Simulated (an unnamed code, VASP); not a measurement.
## Two plane-wave programs on SiNi

Contents of INCAR:

```
SYSTEM = SiNi
ALGO     = Normal         ! electronic algorithm
EDIFF    = 1E-6           ! SCF threshold, eV
ENCUT    = 600            ! plane-wave cutoff, eV
GGA      = PE             ! functional
GGA_COMPAT= .FALSE.      
ISIF     = 2              ! what is computed and relaxed
ISMEAR   = 0              ! smearing method
LASPH    = .TRUE.         ! aspherical terms in the spheres
LCHARG   = .TRUE.         ! write CHGCAR
LELF     = .TRUE.         ! ELF
LREAL    = .FALSE.        ! projectors in reciprocal space
LVHAR    = .TRUE.       
LWAVE    = .FALSE.        ! write WAVECAR
NBANDS   = 38             ! bands
NELM     = 120            ! most SCF steps
PREC     = Accurate       ! precision mode
SIGMA    = 0.1            ! smearing width, eV
```

The input KPOINTS:

```
k-points
0
G
  4 6 4
  0 0 0
```

File POSCAR:

```
SiNi
1.0
    5.1400000000      0.0000000000      0.0000000000
    0.0000000000      3.3300000000      0.0000000000
    0.0000000000      0.0000000000      5.5800000000
Ni Si
4 4
Direct
    0.0080000000      0.2500000000      0.1880000000
    0.4920000000      0.7500000000      0.6880000000
    0.9920000000      0.7500000000      0.8120000000
    0.5080000000      0.2500000000      0.3120000000
    0.1790000000      0.2500000000      0.5820000000
    0.3210000000      0.7500000000      0.0820000000
    0.8210000000      0.7500000000      0.4180000000
    0.6790000000      0.2500000000      0.9180000000
```

Input for the unnamed code:

```yaml
crystal:
  lattice:
    - [5.14, 0.0, 0.0]
    - [0.0, 3.33, 0.0]
    - [0.0, 0.0, 5.58]
  atoms:
    - { symbol: Ni, position: [0.008, 0.25, 0.188] }
    - { symbol: Ni, position: [0.492, 0.75, 0.688] }
    - { symbol: Ni, position: [0.992, 0.75, 0.812] }
    - { symbol: Ni, position: [0.508, 0.25, 0.312] }
    - { symbol: Si, position: [0.179, 0.25, 0.582] }
    - { symbol: Si, position: [0.321, 0.75, 0.082] }
    - { symbol: Si, position: [0.821, 0.75, 0.418] }
    - { symbol: Si, position: [0.679, 0.25, 0.918] }
basis:
  ecutwfc: 600.0
kpoints:
  mp_grid: { grid: [4, 6, 4] }
hamiltonian:
  xc: pbe
  pseudopotentials: { kind: paw, paw: { folder: soft_1 } }
scf:
  occupations: { method: gaussian, width: 0.1 }
output:
  forces: true
  stress: true
  eigenvalues: true
```

Alike in both runs: task single point; functional PBE; k mesh 4 × 6 × 4; occupations gaussian, width 0.1 eV; no spin polarisation.

```csv
,VASP,unnamed code
version,VASP 6.6.1,unnamed code
potentials or method,"VASP PAW PBE potentials, release 64 (Ni, Si)","scalar-relativistic, plane waves, PAW"
plane-wave cutoff (eV),600,600
valence electrons in the cell,56,88
```

|  | VASP | unnamed code | unnamed code less VASP |
| --- | --- | --- | --- |
| gap on the k mesh at the Fermi level (eV) | none | none | - |
| pressure (GPa) | 4.3 | 4.3 | +0.01 |
| traceless stress, the component that is largest in VASP (GPa) | 1.79 | 1.74 | -0.051 |
| rms of the force components (eV/Å) | 0.042 | 0.039 | -0.0027 |

Atom by atom the forces differ by 0.005 eV/Å (rms over components). A gap of «none» marks a metal or a gap that the smearing closes. With one functional, cell and mesh, what is left measures potentials, basis and numerics. VASP's potentials hold 56 valence electrons a cell and the unnamed code's 88, so a difference there can come from the potentials and not from the codes.

How long it took:

- unnamed code: 6.5 s of wall time on 4 threads of an Arm Neoverse V1, started by `dft run input.yaml --threads 4 --pin off --max-ram 12288MiB --backend cpu --events-out ev --progress --plain --runs-dir out`.

Each time is that of a single run on a host shared with other jobs, which can slow it. A time includes anything else that the run computed. The unnamed code was a development build. These times show the scale of the cost.
